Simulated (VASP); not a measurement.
Input of a VASP 6.6.1 run:

INCAR

```
SYSTEM = Pb
ALGO = Normal
EDIFF = 1E-6
ENCUT = 500
GGA = PE
GGA_COMPAT = .False.
ISIF = 2
ISMEAR = 0
LASPH = .True.
LCHARG = .True.
LELF = .True.
LREAL = .False.
LVHAR = .True.
LWAVE = .False.
NBANDS = 13
NELM = 120
PREC = Accurate
SIGMA = 0.05
```

The input KPOINTS:

```
k-points
0
Gamma
  8 8 8
  0 0 0
```

Contents of POSCAR:

```
Pb
1.0
    0.0000000000      2.4894319416      2.4894319416
    2.4894319416      0.0000000000      2.4894319416
    2.4894319416      2.4894319416      0.0000000000
Pb
1
Direct
    0.0000000000      0.0000000000      0.0000000000
```

Potentials or basis: VASP PAW PBE potentials, release 64 (Pb_d).

Launch:

```bash
$ cat potpaw_PBE.64/Pb_d/POTCAR > POTCAR
$ mpirun -np 1 vasp_std > vasp.out
```

(1) What does it give for the band gap on the k mesh?

(2) Estimate the pressure.

Answers

(1) zero (bands 7 and 8 overlap by 8.62 eV).

(2) 1.7 GPa.

Caveat: spin-orbit coupling is left out, which moves the levels of the heavy elements.

Timing: the PBE single point behind this needed 13 s on one MPI rank of Intel Xeon 8481C. The host was shared with other jobs.
